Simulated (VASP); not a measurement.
Zr3Cd2, 5 atoms in the cell. The structure is monoclinic, space group P2/m (No. 10). Conventional cell: a = 5.212 Å, b = 5.595 Å, c = 5.602 Å, α = 90.00°, β = 92.58°, γ = 90.00°. Within 4.0 Å of Zr (site symmetry 2/m) lie 6 Cd at 2.80 to 3.82 Å and 6 Zr at 2.80 to 3.96 Å. Zr (site symmetry 2/m) has 6 Zr at 2.80 to 3.96 Å and 6 Cd at 2.80 to 3.91 Å within 4.0 Å. Within 3.7 Å of Zr (site symmetry 2/m) lie 4 Zr at 2.80 Å. Within 3.4 Å of Cd (site symmetry 2/m) lie 2 Cd at 2.61 Å. Within 3.4 Å of Cd (site symmetry 2/m) lie 2 Cd at 2.61 Å and 4 Zr at 2.80 Å.  This cell differs from its parent crystal: shear of c along a, cell held: +4.5 %.

| Item | Value |
| --- | --- |
| Program | VASP 6.6.1 |
| Task | single point |
| Functional | PBE |
| Potentials or basis | VASP PAW PBE potentials, release 64 (Zr_sv, Cd) |
| Cutoff | 520 eV |
| k mesh | 8 × 6 × 6 |
| Occupations | gaussian, width 0.1 eV |
| Spin | no spin polarisation |
| Dipole correction | no |
| Further INCAR settings | ALGO = Fast; EDIFF = 1e-06; NBANDS = 38 |

Potentials or basis: VASP PAW PBE potentials, release 64 (Zr_sv, Cd).

Command:

```console
$ cat potpaw_PBE.64/Zr_sv/POTCAR potpaw_PBE.64/Cd/POTCAR > POTCAR
$ mpirun -np 1 vasp_std > vasp.out
```

Hardware: 1 thread of Oxide Virtual Turin-like Processor (shared host).

Task: Estimate the wall time of this run.

Result: Run time: 26 min on 1 thread of Oxide Virtual Turin-like Processor (shared host), peak memory 0.59 GiB. Counts: scf iterations 22, k points 104.
